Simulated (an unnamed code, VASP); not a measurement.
## Two plane-wave programs on I

INCAR

```
SYSTEM = I
PREC = Accurate
ENCUT = 520
EDIFF = 1E-6
ISMEAR = 0
SIGMA = 0.1
LREAL = .FALSE.
LASPH = .TRUE.
NELM = 80
ALGO = Normal
ISIF = 2
LWAVE = .FALSE.
LCHARG = .FALSE.
GGA = PE
NBANDS = 10
```

File KPOINTS:

```
regular mesh
0
G
  18 18 18
  0 0 0
```

The input POSCAR:

```
I
1.0
   -1.6360243949      1.6360243949      4.4417122358
    1.6360243949     -1.6360243949      4.4417122358
    1.6360243949      1.6360243949     -4.4417122358
I
1
Direct
    0.0000000000      0.0000000000      0.0000000000
```

Input for the unnamed code:

```yaml
crystal:
  lattice:
    - [-1.6360243949, 1.6360243949, 4.4417122358]
    - [1.6360243949, -1.6360243949, 4.4417122358]
    - [1.6360243949, 1.6360243949, -4.4417122358]
  atoms:
    - { symbol: I, position: [0.0, 0.0, 0.0] }
basis:
  ecutwfc: 420
kpoints:
  mp_grid: { grid: [18, 18, 18] }
hamiltonian:
  xc: pbe
scf:
  occupations: { method: gaussian, width: 0.1 }
output:
  forces: true
  stress: true
  eigenvalues: true
  populations: true
```

Alike in both runs: task single point; functional PBE; k mesh 18 × 18 × 18; occupations gaussian, width 0.1 eV; no spin polarisation.

```csv
,VASP,unnamed code
version,VASP 6.6.1,unnamed code
potentials or method,"VASP PAW PBE potentials, release 64 (I)","scalar-relativistic, plane waves, PAW"
plane-wave cutoff (eV),520,420
valence electrons in the cell,7,17
```

```tsv
	VASP	unnamed code	unnamed code less VASP
gap on the k mesh at the Fermi level (eV)	none	none	-
pressure (GPa)	-0.6	-0.6	+0.03
traceless stress, the component that is largest in VASP (GPa)	0.70	0.67	-0.025
```

A gap of «none» marks a metal or a gap that the smearing closes. VASP's potentials hold 7 valence electrons a cell and the unnamed code's 17, so a difference there can come from the potentials and not from the codes.

Neither program's run includes spin-orbit coupling.

How long it took:

- unnamed code: 8.3 s of wall time on 1 thread (processor not recorded), started by `dft run input.yaml --threads 1 --pin off --max-ram 1331MiB --backend cpu --events-out ev --progress --plain --runs-dir out`.

Each time is that of a single run on a shared host, so it is rough. A time includes anything else that the run computed. The unnamed code was a development build. These times show the scale of the cost.
